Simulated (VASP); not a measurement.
# Ra2Sb: relaxation of shape and atoms at fixed volume with PBEsol

Ra2Sb:

```
Ra Sb
1.0
     5.13010    0.00000    0.00000
    -2.56505    4.44280    0.00000
     0.00000    0.00000    8.40300
Ra Sb
2 1
Direct
  0.33333 0.66667 0.23378
  0.66667 0.33333 0.76622
  0.00000 0.00000 0.00000
```

```
Program                : VASP 6.6.1
Task                   : relaxation of shape and atoms at fixed volume
Functional             : PBEsol
Potentials or basis    : VASP PAW PBE potentials, release 64 (Ra_sv, Sb)
Cutoff                 : 600 eV
k mesh                 : 4 × 4 × 4
Occupations            : gaussian, width 0.05 eV
Spin                   : no spin polarisation
Dipole correction      : no
Further INCAR settings : ALGO = Normal; EDIFF = 1e-07; IBRION = 2; EDIFFG = -0.04; NSW = 60; ISIF = 4
```

```
Energy gained by relaxing    : 16.2 meV/atom
Ionic steps                  : 5
Pressure after relaxing      : -0.2 GPa
Largest force after relaxing : 0.016 eV/Å
Band gap on the k mesh       : zero (an odd number of electrons rules out a gap without spin polarisation)
```

Forces in eV/Å, atoms in the order of the input:
```
Ra   0.000  0.000  0.016
Ra   0.000  0.000 -0.016
Sb   0.000  0.000  0.000
```

Step by step:
| step | energy change (eV) | largest force (eV/Å) | pressure (GPa) | volume (Å³) |
| --- | --- | --- | --- | --- |
| 1 | 0.0000 | 0.4226 | -0.95 | 191.52 |
| 2 | -0.0156 | 0.3452 | -0.86 | 191.52 |
| 3 | -0.0436 | 0.1036 | -0.35 | 191.52 |
| 4 | -0.0467 | 0.0189 | -0.15 | 191.52 |
| 5 | -0.0487 | 0.0162 | -0.16 | 191.52 |

Final structure:
```cif
data_structure
_symmetry_space_group_name_H-M 'P 1'
_symmetry_Int_Tables_number 1
_cell_length_a 5.0861
_cell_length_b 5.0861
_cell_length_c 8.5489
_cell_angle_alpha 90.000
_cell_angle_beta 90.000
_cell_angle_gamma 120.000
_cell_volume 191.52
loop_
_atom_site_label
_atom_site_type_symbol
_atom_site_fract_x
_atom_site_fract_y
_atom_site_fract_z
_atom_site_occupancy
Ra1 Ra 0.33333 0.66667 0.21987 1
Ra2 Ra 0.66667 0.33333 0.78013 1
Sb1 Sb 0.00000 0.00000 0.00000 1
```

Levels at points of the mesh, in eV from the Fermi level:
| k point | band 10 | band 11 | band 12 | band 13 | band 14 | band 15 | band 16 |
| --- | --- | --- | --- | --- | --- | --- | --- |
| (0.00, 0.00, 0.00) | -2.67 | -1.43 | -1.35 | -1.35 | 1.61 | 1.77 | 1.77 |
| (0.50, 0.00, 0.00) | -2.55 | -1.41 | -1.31 | -0.01 | 0.36 | 0.57 | 2.36 |
| (0.00, 0.00, 0.50) | -2.92 | -1.36 | -1.36 | -0.38 | 0.14 | 1.61 | 1.61 |
| (0.50, 0.00, 0.50) | -2.52 | -1.43 | -1.28 | 0.06 | 0.43 | 0.43 | 2.08 |

Run time: 3.4 min on 1 thread of AMD EPYC 7R43 64-Core Processor (Zen 3), with other jobs on the host, peak memory 0.36 GiB.

Caveat: the PAW data sets were made with another functional, which shifts forces and pressure a little; spin-orbit coupling is left out, which moves the levels of the heavy elements.
